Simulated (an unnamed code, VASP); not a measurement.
One calculation of Al3GaN4, two programs

The input POSCAR:

```
Al3GaN4
1.0
   -5.0380822009      0.0000000000     -0.0000609628
    0.0000000000     -3.1249488261      0.0000000000
   -4.0370472454      0.0000000000     10.8207371909
Al Ga N
6 2 8
Direct
   -0.0668436917      0.5000000000      0.7082775373
    0.3331563083      0.5000000000      0.2082775373
    0.9656508545      0.5000000000      0.0421009685
    0.5656508545      0.5000000000      0.5421009685
    0.3666178886      1.0000000000      0.7904722320
    0.7666178886      1.0000000000      0.2904722320
   -0.2656964732      1.0000000000      0.9577522322
    0.1343035268      1.0000000000      0.4577522322
    0.1230462163      1.0000000000      0.9578085062
    0.5230462163      1.0000000000      0.4578085062
    0.3107514938      0.5000000000      0.7082161458
    0.7107514938      0.5000000000      0.2082161458
    0.3385939981      0.5000000000      0.0449905032
   -0.0614060019      0.5000000000      0.5449905032
   -0.2534796865      1.0000000000      0.7875823748
    0.1465203135      1.0000000000      0.2875823748
```

Contents of INCAR.step1:

```
SYSTEM = Al3GaN4
ALGO = Normal ; EDIFF = 1E-4
ENCUT = 520 ; GGA = PE
ISMEAR = 0 ; LASPH = .True.
LCHARG = .False. ; LREAL = Auto
LWAVE = .True. ; NBANDS = 56
NELM = 80 ; PREC = Accurate
SIGMA = 0.05
```

INCAR.step2

```
SYSTEM = Al3GaN4
ALGO = Normal ; EDIFF = 1E-6
ENCUT = 520 ; ISIF = 2
ISMEAR = 0 ; ISTART = 1
LASPH = .True. ; LCHARG = .False.
LMIXTAU = .True. ; LREAL = Auto
LWAVE = .False. ; METAGGA = R2SCAN
NBANDS = 56 ; NELM = 80
PREC = Accurate ; SIGMA = 0.05
```

File KPOINTS:

```
k-points
0
Gamma
  5 7 2
  0 0 0
```

Input for the unnamed code:

```yaml
crystal:
  lattice:
    - [-5.0380822009, 0.0, -6.09628e-05]
    - [0.0, -3.1249488261, 0.0]
    - [-4.0370472454, 0.0, 10.8207371909]
  atoms:
    - { symbol: Al, position: [-0.0668436917, 0.5, 0.7082775373] }
    - { symbol: Al, position: [0.3331563083, 0.5, 0.2082775373] }
    - { symbol: Al, position: [0.9656508545, 0.5, 0.0421009685] }
    - { symbol: Al, position: [0.5656508545, 0.5, 0.5421009685] }
    - { symbol: Al, position: [0.3666178886, 1.0, 0.790472232] }
    - { symbol: Al, position: [0.7666178886, 1.0, 0.290472232] }
    - { symbol: Ga, position: [-0.2656964732, 1.0, 0.9577522322] }
    - { symbol: Ga, position: [0.1343035268, 1.0, 0.4577522322] }
    - { symbol: "N", position: [0.1230462163, 1.0, 0.9578085062] }
    - { symbol: "N", position: [0.5230462163, 1.0, 0.4578085062] }
    - { symbol: "N", position: [0.3107514938, 0.5, 0.7082161458] }
    - { symbol: "N", position: [0.7107514938, 0.5, 0.2082161458] }
    - { symbol: "N", position: [0.3385939981, 0.5, 0.0449905032] }
    - { symbol: "N", position: [-0.0614060019, 0.5, 0.5449905032] }
    - { symbol: "N", position: [-0.2534796865, 1.0, 0.7875823748] }
    - { symbol: "N", position: [0.1465203135, 1.0, 0.2875823748] }
basis:
  ecutwfc: 500
kpoints:
  mp_grid: { grid: [5, 7, 2] }
hamiltonian:
  xc: r2scan
scf:
  occupations: { method: gaussian, width: 0.05 }
output:
  forces: true
  stress: true
  eigenvalues: true
  write_density: true
  write_potential: true
  elf: true
  volumetric_format: npy
```

Alike in both runs: task single point; functional r2SCAN; k mesh 5 × 7 × 2; occupations gaussian, width 0.05 eV; no spin polarisation.

|  | VASP | unnamed code |
| --- | --- | --- |
| version | VASP 6.6.1 | unnamed code |
| potentials or method | VASP PAW PBE potentials, release 64 (Al, Ga_d, N) | scalar-relativistic, plane waves, PAW |
| plane-wave cutoff (eV) | 520 | 500 |
| valence electrons in the cell | 84 | 84 |

|  | VASP | unnamed code | unnamed code less VASP |
| --- | --- | --- | --- |
| gap on the k mesh at the Fermi level (eV) | 0.25 | 0.26 | +0.004 |
| least direct gap on the mesh (eV) | 0.32 | 0.31 | -0.003 |
| pressure (GPa) | 3.7 | 3.8 | +0.05 |
| traceless stress, the component that is largest in VASP (GPa) | -9.26 | -9.22 | +0.041 |
| rms of the force components (eV/Å) | 1.568 | 1.571 | +0.0032 |

VASP's potentials were made for PBE, not for r2SCAN. Atom by atom the forces differ by 0.028 eV/Å (rms over components).

Time and hardware:

|  | unnamed code | VASP |
| --- | --- | --- |
| wall time | 37 s | not given |
| run on | 2 threads | 1 core |
| processor | Arm Neoverse V1 | Intel Xeon Platinum 8559C (Emerald Rapids) |
| launch command | `dft run input.yaml --threads 2 --pin off --max-ram 5120MiB --backend cpu --events-out ev --progress --plain --runs-dir out` | `mpirun -np 1 vasp_std > vasp.out` |

Each run was timed once on a shared host, so it is rough. A run may also have computed things that aren't shown. The unnamed code was a development build.
